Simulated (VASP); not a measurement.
# Al2C (I4/mmm) in VASP: a series of runs

Al2C is run at these levels: PBE; tasks: single point, relaxation of cell and atoms.

Program: VASP 6.6.1. These are calculated values, not measurements. Logs are shortened: lines on timing, memory, paths and dates and some standing lists are left out, and cuts for length are marked.

## (1) The cell of the first run

The structure is tetragonal, space group I4/mmm (No. 139). The conventional cell has a = 3.643 Å, b = 3.643 Å, c = 5.975 Å, α = 90.00°, β = 90.00°, γ = 90.00°. Al (site symmetry 4mm) has 1 Al at 1.11 Å within 1.5 Å. C (site symmetry 4/mmm) has 10 Al at 2.43 to 2.64 Å within 3.2 Å.

## (2) Single point, PBE

The input, INCAR:

```
SYSTEM = Al2C
PREC = Accurate
ENCUT = 600
EDIFF = 1E-6
ISMEAR = 0
SIGMA = 0.1
LREAL = .FALSE.
LASPH = .TRUE.
NELM = 120
ALGO = Normal
ISIF = 2
LWAVE = .FALSE.
LCHARG = .FALSE.
GGA = PE
NBANDS = 12
GGA_COMPAT = .FALSE.
```

The input, KPOINTS:

```
Automatic mesh
0
G
  8 8 8
  0 0 0
```

The input, POSCAR:

```
Al2C
1.0
   -1.8213934534      1.8213934534      2.9872725533
    1.8213934534     -1.8213934534      2.9872725533
    1.8213934534      1.8213934534     -2.9872725533
Al C
2 1
Direct
    0.5930000000      0.5930000000      0.0000000000
    0.4070000000      0.4070000000      0.0000000000
    0.0000000000      0.0000000000      0.0000000000
```

Potentials or basis: VASP PAW PBE potentials, release 64 (Al, C).

Run with:

```sh
cat potpaw_PBE.64/Al/POTCAR potpaw_PBE.64/C/POTCAR > POTCAR
mpirun -np 1 vasp_std > vasp.out
```

OUTCAR:

```text
SYSTEM = Al2C
   PREC = Accurate
   ENCUT = 600
   EDIFF = 1E-6
   ISMEAR = 0
   LREAL = .FALSE.
   LASPH = .TRUE.
   NELM = 120
   ISIF = 2
   GGA = PE

 ion  position               nearest neighbor table
   1  0.593  0.593  0.000-   2 1.11   3 2.43   3 2.64   3 2.64   3 2.64   3 2.64   2 3.19   2 3.19
                             2 3.19   2 3.19
   2  0.407  0.407  0.000-   1 1.11   3 2.43   3 2.64   3 2.64   3 2.64   3 2.64   1 3.19   1 3.19
                             1 3.19   1 3.19
   3  0.000  0.000  0.000-   1 2.43   2 2.43   1 2.64   1 2.64   2 2.64   2 2.64   1 2.64   1 2.64
                             2 2.64   2 2.64

 -----------------------------------------------------------------------------
|                                                                             |
|           W    W    AA    RRRRR   N    N  II  N    N   GGGG   !!!           |
|           W    W   A  A   R    R  NN   N  II  NN   N  G    G  !!!           |
|           W    W  A    A  R    R  N N  N  II  N N  N  G       !!!           |
|           W WW W  AAAAAA  RRRRR   N  N N  II  N  N N  G  GGG   !            |
|           WW  WW  A    A  R   R   N   NN  II  N   NN  G    G                |
|           W    W  A    A  R    R  N    N  II  N    N   GGGG   !!!           |
|                                                                             |
|     The distance between some ions is very small. Please check the          |
|     nearest-neighbor list in the OUTCAR file.                               |
|     I HOPE YOU KNOW WHAT YOU ARE DOING!                                     |
|                                                                             |
 -----------------------------------------------------------------------------

  LATTYP: Found a body centered tetragonal cell.
 ALAT       =     3.6427869068
 C/A-ratio  =     1.6401028277

  Lattice vectors:

 A1 = (  -1.8213934534,   1.8213934534,   2.9872725533)
 A2 = (   1.8213934534,  -1.8213934534,   2.9872725533)
 A3 = (   1.8213934534,   1.8213934534,  -2.9872725533)

Analysis of symmetry for initial positions (statically):
=====================================================================
 Subroutine PRICEL returns:
 Original cell was already a primitive cell.

 Routine SETGRP: Setting up the symmetry group for a
 body centered tetragonal supercell.

 Subroutine GETGRP returns: Found 16 space group operations
 (whereof 16 operations were pure point group operations)
 out of a pool of 16 trial point group operations.

The static configuration has the point symmetry D_4h.

Analysis of symmetry for dynamics (positions and initial velocities):
=====================================================================
 Subroutine PRICEL returns:
 Original cell was already a primitive cell.

 Routine SETGRP: Setting up the symmetry group for a
 body centered tetragonal supercell.

 Subroutine GETGRP returns: Found 16 space group operations
 (whereof 16 operations were pure point group operations)
 out of a pool of 16 trial point group operations.

The dynamic configuration has the point symmetry D_4h.

 Subroutine INISYM returns: Found 16 space group operations
 (whereof 16 operations are pure point group operations),
 and found     1 'primitive' translations

----------------------------------------------------------------------------------------

                                     Primitive cell

  volume of cell :      39.6408

  direct lattice vectors                    reciprocal lattice vectors
    -1.821393453  1.821393453  2.987272553     0.000000000  0.274515097  0.167376760
     1.821393453 -1.821393453  2.987272553     0.274515097  0.000000000  0.167376760
     1.821393453  1.821393453 -2.987272553     0.274515097  0.274515097  0.000000000

  length of vectors
     3.944457571  3.944457571  3.944457571     0.321517524  0.321517524  0.388222973

  position of ions in fractional coordinates (direct lattice)
     0.593000000  0.593000000  0.000000000
     0.407000000  0.407000000  0.000000000
     0.000000000  0.000000000  0.000000000

  ion indices of the primitive-cell ions
   primitive index   ion index
                 1           1
                 2           2
                 3           3

----------------------------------------------------------------------------------------

 KPOINTS: Automatic mesh

Automatic generation of k-mesh.
 Grid dimensions read from file:
 generate k-points for:    8    8    8

 Generating k-lattice:

  Cartesian coordinates                     Fractional coordinates (reciprocal lattice)
     0.000000000  0.034314387  0.020922095     0.125000000  0.000000000  0.000000000
     0.034314387  0.000000000  0.020922095     0.000000000  0.125000000  0.000000000
     0.034314387  0.034314387  0.000000000     0.000000000  0.000000000  0.125000000

  Length of vectors
     0.040189690  0.040189690  0.048527872

  Shift w.r.t. Gamma in fractional coordinates (k-lattice)
     0.000000000  0.000000000  0.000000000

 Subroutine IBZKPT returns following result:
 ===========================================

 Found     59 irreducible k-points:

 Following reciprocal coordinates:
            Coordinates               Weight
  0.000000  0.000000  0.000000      1.000000
  0.125000  0.000000  0.000000      8.000000
  0.250000  0.000000  0.000000      8.000000
  0.375000 -0.000000  0.000000      8.000000
  0.500000  0.000000  0.000000      4.000000
  0.125000  0.125000  0.000000      8.000000
[... 16 lines left out ...]
  0.250000  0.125000  0.125000     16.000000
  0.375000  0.125000  0.125000      8.000000
 [... further k-points ...]
   k-points           NKPTS =     59   k-points in BZ     NKDIM =     59   number of bands    NBANDS=     12
   number of dos      NEDOS =    301   number of ions     NIONS =      3
   total plane-waves  NPLWV =  32768
   dimension x,y,z NGX =    32 NGY =   32 NGZ =   32
   dimension x,y,z NGXF=    64 NGYF=   64 NGZF=   64
   ions per type =               2   1
   NGX,Y,Z   is equivalent  to a cutoff of  13.49, 13.49, 13.49 a.u.
   NGXF,Y,Z  is equivalent  to a cutoff of  26.97, 26.97, 26.97 a.u.
 SYSTEM =  Al2C
   PREC   = accura    normal or accurate (medium, high low for compatibility)
   ISTART =      0    job   : 0-new  1-cont  2-samecut
   ICHARG =      2    charge: 1-file 2-atom 10-const
   ISPIN  =      1    spin polarized calculation?
   LNONCOLLINEAR =      F non collinear calculations
   LSORBIT =      F    spin-orbit coupling
   LASPH  =      T    aspherical Exc in radial PAW
   ENCUT  =  600.0 eV  44.10 Ry    6.64 a.u.   7.88  7.88  7.88*2*pi/ulx,y,z
   NELM   =    120;   NELMIN=  2; NELMDL= -5     # of ELM steps
   EDIFF  = 0.1E-05   stopping-criterion for ELM
   LREAL  =      F    real-space projection
   EDIFFG = 0.1E-04   stopping-criterion for IOM
   NSW    =      0    number of steps for IOM
   IBRION =     -1    ionic relax: 0-MD 1-quasi-New 2-CG
   NFREE  =      0    steps in history (QN), initial steepest desc. (CG)
   ISIF   =      2    stress and relaxation
   ISYM   =      2    0-nonsym 1-usesym 2-fastsym
   POTIM  = 0.5000    time-step for ionic-motion
   TEBEG  =    0.0;   TEEND  =   0.0 temperature during run
   PSTRESS=    0.0 pullay stress
   NELECT =      10.0000    total number of electrons
   NUPDOWN=      -1.0000    fix difference up-down
   EMIN   =  10.00;   EMAX   =-10.00  energy-range for DOS
   EFERMI =   0.00;   METHOD = LEGACY
   ISMEAR =     0;   SIGMA  =   0.10  broadening in eV -4-tet -1-fermi 0-gaus
   EFERMI_NEDOS =   21; number of points for ismear=-14 and -15
   IALGO  =     38    algorithm
   IMIX   =      4    mixing-type and parameters
     AMIX     =   0.40;   BMIX     =  1.00
     AMIX_MAG =   1.60;   BMIX_MAG =  1.00
  volume/ion in A,a.u.               =      13.21        89.17
  Fermi-wavevector in a.u.,A,eV,Ry     =   1.034413  1.954757 14.558378  1.070011
  Thomas-Fermi vector in A             =   2.168707
   LORBIT       =      0    0 simple, 1 ext, 2 COOP (PROOUT), +10 PAW based schemes
   GGA     = PE    functional components
   LHFCALC =     F    Hartree Fock is set to
   AEXX    =    0.0000 exact exchange contribution
   IVDW    =     0    specifies the selected vdW correction
   LEPSILON=     F    determine dielectric tensor
   LRPA    =     F    only Hartree local field effects (RPA)
 non-spin polarized calculation
 Gauss-broadening in eV      SIGMA  =   0.10
  energy-cutoff  :      600.00
  volume of cell :       39.64
 maximum number of plane-waves:      1344
   NGX = 15   NGY = 15   NGZ = 15

 number of electron      10.0000000 magnetization

 Free energy of the ion-electron system (eV)
  ---------------------------------------------------
  ext. energy  EPLUGINS =         0.00000000
  ---------------------------------------------------
  free energy    TOTEN  =        18.90977521 eV

  energy without entropy =       18.91344072  energy(sigma->0) =       18.91160797

 E-fermi :   7.8029     XC(G=0): -10.4315

 val. band max:        7.7945595697   @ k =   0.5000   0.5000   0.0000
 cond. band min:       7.8554974037   @ k =  -0.2500   0.1250   0.0000
 fundamental gap:      0.0609378341
 Fermi energy:         7.8028733412

 k-point     1 :       0.0000    0.0000    0.0000
  band No.  band energies     occupation
      1      -5.3561      2.00000
      2       5.2103      2.00000
      3       5.2666      2.00000
      4       5.2666      2.00000
      5       6.0235      2.00000
      6      11.3179      0.00000
      7      11.4799      0.00000
      8      11.4799      0.00000
      9      11.6850      0.00000
     10      11.6850      0.00000
     11      12.0380      0.00000
     12      12.3214      0.00000
[... 331 lines left out ...]
 k-point    24 :       0.3750    0.1250    0.1250
  band No.  band energies     occupation
      1      -2.8632      2.00000
      2       0.0243      2.00000
      3       3.2985      2.00000
      4       4.2284      2.00000
      5       6.2309      2.00000
      6       7.9150      0.11267
      7      10.7363      0.00000
      8      11.8116      0.00000
      9      12.2105      0.00000
     10      12.9891      0.00000
     11      17.1174      0.00000
     12      17.6345      0.00000

 [... further k-points ...]

------------------------ aborting loop because EDIFF is reached ----------------------------------------

  FORCE on cell =-STRESS in cart. coord.  units (eV):
  Direction    XX          YY          ZZ          XY          YZ          ZX
  --------------------------------------------------------------------------------------
  -------------------------------------------------------------------------------------
  Total       -2.8046542     -2.8046542     76.4459492      0.0000000      0.0000000      0.0000000
  in kB     -113.3567846   -113.3567846   3089.7452801      0.0000000      0.0000000      0.0000000
  external PRESSURE =     954.3439036 kB  Pullay stress =       0.0000000 kB

 VOLUME and BASIS-vectors are now :
 -----------------------------------------------------------------------------
  energy-cutoff  :      600.00
  volume of cell :       39.64
      direct lattice vectors                 reciprocal lattice vectors
    -1.821393453  1.821393453  2.987272553     0.000000000  0.274515097  0.167376760
     1.821393453 -1.821393453  2.987272553     0.274515097  0.000000000  0.167376760
     1.821393453  1.821393453 -2.987272553     0.274515097  0.274515097  0.000000000

 POSITION                                       TOTAL-FORCE (eV/Angst)
 -----------------------------------------------------------------------------------
      0.00000      0.00000      3.54291        -0.000000     -0.000000     75.851453
      0.00000      0.00000      2.43164         0.000000      0.000000    -75.851453
      0.00000      0.00000      0.00000        -0.000000     -0.000000      0.000000
 -----------------------------------------------------------------------------------
    total drift:                               -0.000000     -0.000000     -0.000000

  FREE ENERGIE OF THE ION-ELECTRON SYSTEM (eV)
  ---------------------------------------------------
  free  energy   TOTEN  =        18.9097752098 eV

  energy  without entropy=       18.9134407203  energy(sigma->0) =       18.91160797
```

It took 19 s on 1 thread of Intel Xeon (Emerald Rapids), shared host; peak memory 0.18 GiB.

Results:

```yaml
Free_energy: 18.9098 eV
Pressure: 95.4 GPa
Largest_force: 75.851 eV/Å
Band_gap_on_the_k_mesh: zero (bands 5 and 6 overlap by 0.34 eV)
```

Forces on the atoms (eV/Å):
```
Al    0.000   0.000  75.851
Al    0.000   0.000 -75.851
C     0.000   0.000   0.000
```

Stress tensor (GPa, compression positive):
```
-11.34   0.00   0.00
  0.00 -11.34   0.00
  0.00   0.00 308.97
```

Levels at points of the mesh, in eV from the Fermi level:
```
           k point  band 1  band 2  band 3  band 4  band 5  band 6  band 7  band 8  band 9  band 10
(0.00, 0.00, 0.00)  -13.16   -2.59   -2.54   -2.54   -1.78    3.52    3.68    3.68    3.88     3.88
(0.50, 0.00, 0.00)  -11.05   -8.40   -2.88   -1.71   -0.97   -0.28    0.19    2.68    5.57     8.07
(0.50, 0.50, 0.00)  -10.22   -6.79   -4.92   -4.72   -3.89   -0.01    4.72    4.95    5.05     6.74
(0.50, 0.50, 0.50)  -11.08   -7.33   -3.90   -3.90   -3.54    1.43    4.21    4.21    4.60     9.17
```

Caveat: atoms lie so close that the PAW spheres overlap strongly, which falsifies energies and pressures; the stress differs along the axes, from -11 to 309 GPa; forces of over 1 eV/Å act on the atoms, so gaps and moduli don't describe the material at rest.

## (3) Relaxation of cell and atoms, PBE

The input, INCAR:

```
  ALGO = Normal
  EDIFF = 1E-7
  EDIFFG = -0.04
  ENCUT = 600
  GGA = PE
  GGA_COMPAT = False
  IBRION = 2
  ISIF = 3
  ISMEAR = 0
  LASPH = True
  LCHARG = False
  LREAL = False
  LWAVE = False
  NELM = 120
  NELMIN = 4
  NSW = 90
  PREC = Accurate
  SIGMA = 0.1
```

The input, KPOINTS:

```
k-points
0
Gamma
  6 6 6
```

POSCAR is that of step 2.

Potentials or basis: VASP PAW PBE potentials, release 64 (Al, C).

Run with:

```sh
cat potpaw_PBE.64/Al/POTCAR potpaw_PBE.64/C/POTCAR > POTCAR
mpirun -np 1 vasp_std > vasp.out
```

Run time: 3.8 min. Hardware: 1 thread of Intel Xeon 8481C, shared host; peak memory 0.19 GiB.

The run converged. Its results:

```
Free energy                           : -12.9307 eV
Relaxed volume                        : 15.60 Å³/atom
Relaxed cell                          : a = 5.808 Å, b = 5.808 Å, c = 5.808 Å, α = 150.70°, β = 150.70°, γ = 41.91°
Space group after relaxing (to 0.1 Å) : I4/mmm (No. 139)
Pressure after relaxing               : 0.0 GPa
Largest force after relaxing          : 0.004 eV/Å
Band gap on the k mesh                : zero (bands 5 and 6 overlap by 2.60 eV)
```

Forces in eV/Å, atoms in the order of the input:
```
Al   0.000  0.000  0.004
Al   0.000  0.000 -0.004
C    0.000  0.000  0.000
```

Final structure:
```cif
data_structure
_symmetry_space_group_name_H-M 'P 1'
_symmetry_Int_Tables_number 1
_cell_length_a 5.8081
_cell_length_b 5.8081
_cell_length_c 5.8081
_cell_angle_alpha 150.701
_cell_angle_beta 150.701
_cell_angle_gamma 41.913
_cell_volume 46.81
loop_
_atom_site_label
_atom_site_type_symbol
_atom_site_fract_x
_atom_site_fract_y
_atom_site_fract_z
_atom_site_occupancy
Al1 Al 0.17284 0.17284 0.00000 1
Al2 Al 0.82716 0.82716 0.00000 1
C1 C 0.00000 0.00000 0.00000 1
```

Levels at points of the mesh, in eV from the Fermi level:
| k point | band 2 | band 3 | band 4 | band 5 | band 6 | band 7 | band 8 | band 9 |
| --- | --- | --- | --- | --- | --- | --- | --- | --- |
| (0.00, 0.00, 0.00) | -8.24 | -6.12 | 1.45 | 1.45 | 2.21 | 5.62 | 5.62 | 5.75 |
| (0.50, 0.00, 0.00) | -6.20 | -5.13 | -3.94 | -1.85 | 1.65 | 2.00 | 4.59 | 7.89 |
| (0.50, 0.50, 0.00) | -3.23 | -3.11 | -2.21 | -2.19 | -0.42 | -0.19 | 0.16 | 3.19 |
| (0.50, 0.50, 0.50) | -10.01 | -3.18 | -0.73 | 1.38 | 1.38 | 5.55 | 6.15 | 6.15 |

Caveat: the volume moved by over 15 % at a fixed basis, so the end points are rough.

The gap in the log of VASP goes by the Fermi energy; the results here count the filled bands.